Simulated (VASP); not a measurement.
Here is a VASP 6.6.1 calculation.

The input INCAR:

```
SYSTEM = InGaP2
PREC = Accurate
ENCUT = 500
EDIFF = 1E-6
ISMEAR = 0
SIGMA = 0.05
LREAL = .False.
LASPH = .True.
NELM = 120
ALGO = Normal
ISIF = 2
LWAVE = .False.
LCHARG = .False.
GGA = PS
NBANDS = 26
GGA_COMPAT = .False.
```

Contents of KPOINTS:

```
regular mesh
0
Gamma
  12 12 12
  0 0 0
```

Contents of POSCAR:

```
InGaP2
1.0
    2.1287403534      1.2290288160      6.9660599112
   -2.1287403534      1.2290288160      6.9660599112
    0.0000000000     -2.4580576321      6.9660599112
In Ga P
1 1 2
Direct
    0.5002470000      0.5002470000      0.5002470000
    0.0002190000      0.0002190000      0.0002190000
    0.1195750000      0.1195750000      0.1195750000
    0.6299580000      0.6299580000      0.6299580000
```

Potentials or basis: VASP PAW PBE potentials, release 64 (In_d, Ga_d, P).

Launch:

```sh
$ cat potpaw_PBE.64/In_d/POTCAR potpaw_PBE.64/Ga_d/POTCAR potpaw_PBE.64/P/POTCAR > POTCAR
$ mpirun -np 1 vasp_std > vasp.out
```

Question: What does it give for the pressure?

Answer: -8.9 GPa.

Question: Estimate the band gap on the k mesh.

Answer: Zero (filled and empty bands touch).

Question: Estimate the largest force.

Answer: 0.176 eV/Å.

Stress tensor (GPa, compression positive):
```
-8.83  0.00  0.00
 0.00 -8.83  0.00
 0.00  0.00 -9.05
```

Caveat: the cell differs from its parent crystal (strain +0.050 along x and y, +0.050 along z); the cell stands under tension; semilocal functionals underestimate gaps, and a narrow one can read as zero; the PAW data sets were made with another functional, which shifts forces and pressure a little; spin-orbit coupling is left out, which moves the levels of the heavy elements.

The PBEsol single point behind this (4 atoms in its input) took 28 min on one MPI rank of virtual AMD Turin. The host was shared, so the time is rough.
